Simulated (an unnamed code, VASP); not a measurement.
BiB in VASP and in the unnamed code

```
B Bi
1.0
     3.63712    0.00000    0.00000
    -1.81856    3.14984    0.00000
     0.00000    0.00000    6.46060
B Bi
2 2
Cartesian
  0.0000 2.0999 0.0332
  1.8186 1.0499 3.2635
  0.0000 2.0999 2.3895
  1.8186 1.0499 5.6198
```

Change from the starting cell: epitaxial_xy strain -5.9%.

Alike in both runs: task single point; functional HSE06; k mesh 6 × 6 × 4; no spin polarisation.

```csv
,VASP,unnamed code
version,VASP 6.6.1,unnamed code
potentials or method,"VASP PAW PBE potentials, release 64 (B, Bi_d)","plane waves, PAW"
plane-wave cutoff (eV),520,420
occupations,"gaussian, width 0.01 eV",fixed
valence electrons in the cell,36,36
```

VASP gave:

| Property | Result |
| --- | --- |
| gap on the k mesh at the Fermi level (eV) | 0.75 |
| pressure (GPa) | 9.2 |
| traceless stress, the component that is largest in VASP (GPa) | -11.65 |
| rms of the force components (eV/Å) | 0.029 |

Question: What did the unnamed code give for the same quantities?

Answer: gap on the k mesh at the Fermi level (eV): 0.76; pressure (GPa): 9.3; traceless stress, the component that is largest in VASP (GPa): -11.65; rms of the force components (eV/Å): 0.025.

Atom by atom the forces differ by 0.004 eV/Å (rms over components). The unnamed code's warnings: stress exchange threshold loose, stress scf threshold loose.

Neither program's run includes spin-orbit coupling.
